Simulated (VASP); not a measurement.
# Ag (Pm-3m) in VASP: single point with LDA

Aim: the single point of Ag with LDA.

Program: VASP 6.6.1. These are calculated values, not measurements. Logs are shortened: lines on timing, memory, paths and dates and some standing lists are left out, and cuts for length are marked.

### 1 The cell of the first run

It takes space group Pm-3m (No. 221, cubic). The conventional cell has a = 2.647 Å, b = 2.647 Å, c = 2.647 Å, α = 90.00°, β = 90.00°, γ = 90.00°. Within 3.5 Å of Ag (site symmetry m-3m) lie 6 Ag at 2.65 Å.

This isn't the form of Ag at room conditions, which is fcc.

### 2 Single point, LDA

Input file INCAR:

```
PREC = Accurate ; ENCUT = 500
EDIFF = 1E-6 ; ISMEAR = -1
SIGMA = 0.1 ; LREAL = False
LASPH = True ; NELM = 120
ALGO = Normal ; ISIF = 2
LWAVE = False ; LCHARG = False
GGA = CA ; NBANDS = 12
GGA_COMPAT = False
```

Input file KPOINTS:

```
regular mesh
0
Gamma
  16 16 16
```

Input file POSCAR:

```
Ag
1.0
    2.6468679787      0.0000000000      0.0000000000
    0.0000000000      2.6468679787      0.0000000000
    0.0000000000      0.0000000000      2.6468679787
Ag
1
Direct
    0.0000000000      0.0000000000      0.0000000000
```

Potentials or basis: VASP PAW LDA potentials, release 64 (Ag).

On the command line:

```bash
> cat potpaw_LDA.64/Ag/POTCAR > POTCAR
> mpirun -np 1 vasp_std > vasp.out
```

OUTCAR:

```text
PREC = Accurate
   ENCUT = 500
   EDIFF = 1E-6
   ISMEAR = -1
   LREAL = False
   LASPH = True
   NELM = 120
   ISIF = 2
   GGA = CA

 ion  position               nearest neighbor table
   1  0.000  0.000  0.000-

  LATTYP: Found a simple cubic cell.
 ALAT       =     2.6468679787

  Lattice vectors:

 A1 = (   2.6468679787,   0.0000000000,   0.0000000000)
 A2 = (   0.0000000000,   2.6468679787,   0.0000000000)
 A3 = (   0.0000000000,   0.0000000000,   2.6468679787)

Analysis of symmetry for initial positions (statically):
=====================================================================
 Subroutine PRICEL returns:
 Original cell was already a primitive cell.

 Routine SETGRP: Setting up the symmetry group for a
 simple cubic supercell.

 Subroutine GETGRP returns: Found 48 space group operations
 (whereof 48 operations were pure point group operations)
 out of a pool of 48 trial point group operations.

The static configuration has the point symmetry O_h .

Analysis of symmetry for dynamics (positions and initial velocities):
=====================================================================
 Subroutine PRICEL returns:
 Original cell was already a primitive cell.

 Routine SETGRP: Setting up the symmetry group for a
 simple cubic supercell.

 Subroutine GETGRP returns: Found 48 space group operations
 (whereof 48 operations were pure point group operations)
 out of a pool of 48 trial point group operations.

The dynamic configuration has the point symmetry O_h .

 Subroutine INISYM returns: Found 48 space group operations
 (whereof 48 operations are pure point group operations),
 and found     1 'primitive' translations

----------------------------------------------------------------------------------------

                                     Primitive cell

  volume of cell :      18.5437

  direct lattice vectors                    reciprocal lattice vectors
     2.646867979  0.000000000  0.000000000     0.377805016  0.000000000  0.000000000
     0.000000000  2.646867979  0.000000000     0.000000000  0.377805016  0.000000000
     0.000000000  0.000000000  2.646867979     0.000000000  0.000000000  0.377805016

  length of vectors
     2.646867979  2.646867979  2.646867979     0.377805016  0.377805016  0.377805016

  position of ions in fractional coordinates (direct lattice)
     0.000000000  0.000000000  0.000000000

  ion indices of the primitive-cell ions
   primitive index   ion index
                 1           1

----------------------------------------------------------------------------------------

 KPOINTS: regular mesh

Automatic generation of k-mesh.
 Grid dimensions read from file:
 generate k-points for:   16   16   16

 Generating k-lattice:

  Cartesian coordinates                     Fractional coordinates (reciprocal lattice)
     0.023612814  0.000000000  0.000000000     0.062500000  0.000000000  0.000000000
     0.000000000  0.023612814  0.000000000     0.000000000  0.062500000  0.000000000
     0.000000000  0.000000000  0.023612814     0.000000000  0.000000000  0.062500000

  Length of vectors
     0.023612814  0.023612814  0.023612814

  Shift w.r.t. Gamma in fractional coordinates (k-lattice)
     0.000000000  0.000000000  0.000000000

 Subroutine IBZKPT returns following result:
 ===========================================

 Found    165 irreducible k-points:

 Following reciprocal coordinates:
            Coordinates               Weight
  0.000000  0.000000  0.000000      1.000000
  0.062500  0.000000  0.000000      6.000000
  0.125000  0.000000  0.000000      6.000000
  0.187500  0.000000  0.000000      6.000000
  0.250000  0.000000  0.000000      6.000000
  0.312500  0.000000  0.000000      6.000000
[... 16 lines left out ...]
  0.437500  0.125000  0.000000     24.000000
  0.500000  0.125000  0.000000     12.000000
 [... further k-points ...]
   k-points           NKPTS =    165   k-points in BZ     NKDIM =    165   number of bands    NBANDS=     12
   number of dos      NEDOS =    301   number of ions     NIONS =      1
   total plane-waves  NPLWV =   8000
   dimension x,y,z NGX =    20 NGY =   20 NGZ =   20
   dimension x,y,z NGXF=    40 NGYF=   40 NGZF=   40
   ions per type =               1
   NGX,Y,Z   is equivalent  to a cutoff of  12.56, 12.56, 12.56 a.u.
   NGXF,Y,Z  is equivalent  to a cutoff of  25.12, 25.12, 25.12 a.u.
 SYSTEM =  unknown system
   PREC   = accura    normal or accurate (medium, high low for compatibility)
   ISTART =      0    job   : 0-new  1-cont  2-samecut
   ICHARG =      2    charge: 1-file 2-atom 10-const
   ISPIN  =      1    spin polarized calculation?
   LNONCOLLINEAR =      F non collinear calculations
   LSORBIT =      F    spin-orbit coupling
   LASPH  =      T    aspherical Exc in radial PAW
   ENCUT  =  500.0 eV  36.75 Ry    6.06 a.u.   4.83  4.83  4.83*2*pi/ulx,y,z
   NELM   =    120;   NELMIN=  2; NELMDL= -5     # of ELM steps
   EDIFF  = 0.1E-05   stopping-criterion for ELM
   LREAL  =      F    real-space projection
[... 7 lines left out ...]
   TEBEG  =    0.0;   TEEND  =   0.0 temperature during run
   PSTRESS=    0.0 pullay stress
   NELECT =      11.0000    total number of electrons
   NUPDOWN=      -1.0000    fix difference up-down
   EMIN   =  10.00;   EMAX   =-10.00  energy-range for DOS
   EFERMI =   0.00;   METHOD = LEGACY
   ISMEAR =    -1;   SIGMA  =   0.10  broadening in eV -4-tet -1-fermi 0-gaus
   EFERMI_NEDOS =   21; number of points for ismear=-14 and -15
   IALGO  =     38    algorithm
   IMIX   =      4    mixing-type and parameters
     AMIX     =   0.40;   BMIX     =  1.00
     AMIX_MAG =   1.60;   BMIX_MAG =  1.00
  volume/ion in A,a.u.               =      18.54       125.14
  Fermi-wavevector in a.u.,A,eV,Ry     =   1.375541  2.599395 25.743750  1.892112
  Thomas-Fermi vector in A             =   2.500867
   LORBIT       =      0    0 simple, 1 ext, 2 COOP (PROOUT), +10 PAW based schemes
   GGA     = CA    functional components
   LHFCALC =     F    Hartree Fock is set to
   AEXX    =    0.0000 exact exchange contribution
   IVDW    =     0    specifies the selected vdW correction
   LEPSILON=     F    determine dielectric tensor
   LRPA    =     F    only Hartree local field effects (RPA)
 non-spin polarized calculation
  energy-cutoff  :      500.00
  volume of cell :       18.54
 maximum number of plane-waves:       484
 NGX is ok and might be reduce to    20

 number of electron      11.0000001 magnetization

 Free energy of the ion-electron system (eV)
  ---------------------------------------------------
  ext. energy  EPLUGINS =         0.00000000
  ---------------------------------------------------
  free energy    TOTEN  =        -3.37392321 eV

  energy without entropy =       -3.36553220  energy(sigma->0) =       -3.36972770

 E-fermi :   6.9162     XC(G=0): -11.9925

 val. band max:        6.9003777490   @ k =   0.5000   0.1250   0.0000
 cond. band min:       7.0914401544   @ k =   0.5000   0.1250   0.0625
 fundamental gap:      0.1910624055
 Fermi energy:         6.9162279358

 k-point     1 :       0.0000    0.0000    0.0000
  band No.  band energies     occupation
      1      -0.1551      2.00000
      2       0.6846      2.00000
      3       0.6846      2.00000
      4       4.2574      2.00000
      5       4.2574      2.00000
      6       4.2574      2.00000
      7      21.6290      0.00000
      8      21.6290      0.00000
      9      21.6290      0.00000
     10      27.3803      0.00000
     11      27.3803      0.00000
     12      27.9181      0.00000

 k-point     2 :       0.0625    0.0000    0.0000
  band No.  band energies     occupation
      1      -0.0608      2.00000
      2       0.6978      2.00000
      3       0.7528      2.00000
      4       4.2074      2.00000
      5       4.2074      2.00000
      6       4.2615      2.00000
      7      20.7405      0.00000
      8      21.7774      0.00000
      9      21.7774      0.00000
     10      27.2497      0.00000
     11      27.6064      0.00000
     12      28.7042      0.00000

 k-point     3 :       0.1250    0.0000    0.0000
  band No.  band energies     occupation
      1       0.1856      2.00000
      2       0.7355      2.00000
      3       0.9859      2.00000
      4       4.0677      2.00000
      5       4.0677      2.00000
      6       4.2731      2.00000
      7      18.9328      0.00000
      8      22.2100      0.00000
      9      22.2100      0.00000
     10      26.8856      0.00000
     11      27.6319      0.00000
     12      30.8424      0.00000
[... 286 lines left out ...]
 k-point    23 :       0.4375    0.1250    0.0000
  band No.  band energies     occupation
      1       1.1615      2.00000
      2       1.7008      2.00000
      3       2.5535      2.00000
      4       3.1539      2.00000
      5       4.1905      2.00000
      6       6.1372      1.99917
      7      10.0553      0.00000
      8      23.0634      0.00000
      9      25.0565      0.00000
     10      26.4355      0.00000
     11      27.5148      0.00000
     12      31.9058      0.00000

 k-point    24 :       0.5000    0.1250    0.0000
  band No.  band energies     occupation
      1       1.1798      2.00000
      2       1.7516      2.00000
      3       2.5100      2.00000
      4       3.1143      2.00000
      5       4.1953      2.00000
      6       6.9004      1.07909
      7       9.1660      0.00000
      8      23.5264      0.00000
      9      24.8166      0.00000
     10      26.0247      0.00000
     11      28.0231      0.00000
     12      31.3467      0.00000

 [... further k-points ...]
[... 5 lines left out ...]
  --------------------------------------------------------------------------------------
  -------------------------------------------------------------------------------------
  Total        0.0128166      0.0128166      0.0128166     -0.0000000     -0.0000000     -0.0000000
  in kB        1.1073573      1.1073573      1.1073573     -0.0000000     -0.0000000     -0.0000000
  external PRESSURE =       1.1073573 kB  Pullay stress =       0.0000000 kB

 VOLUME and BASIS-vectors are now :
 -----------------------------------------------------------------------------
  energy-cutoff  :      500.00
  volume of cell :       18.54
      direct lattice vectors                 reciprocal lattice vectors
     2.646867979  0.000000000  0.000000000     0.377805016  0.000000000  0.000000000
     0.000000000  2.646867979  0.000000000     0.000000000  0.377805016  0.000000000
     0.000000000  0.000000000  2.646867979     0.000000000  0.000000000  0.377805016

 POSITION                                       TOTAL-FORCE (eV/Angst)
 -----------------------------------------------------------------------------------
      0.00000      0.00000      0.00000         0.000000      0.000000      0.000000
 -----------------------------------------------------------------------------------
    total drift:                                0.000000      0.000000      0.000000

  FREE ENERGIE OF THE ION-ELECTRON SYSTEM (eV)
  ---------------------------------------------------
  free  energy   TOTEN  =        -3.3739232133 eV

  energy  without entropy=       -3.3655321960  energy(sigma->0) =       -3.36972770
```

Run time: 29 s. Hardware: 1 thread of Intel Xeon 8481C, shared host; peak memory 0.14 GiB.

Results:

| Property | Result |
| --- | --- |
| Free energy | -3.3739 eV |
| Pressure | 0.1 GPa |
| Band gap on the k mesh | zero (an odd number of electrons rules out a gap without spin polarisation) |

The gap in the log of VASP goes by the Fermi energy; the results here count the filled bands.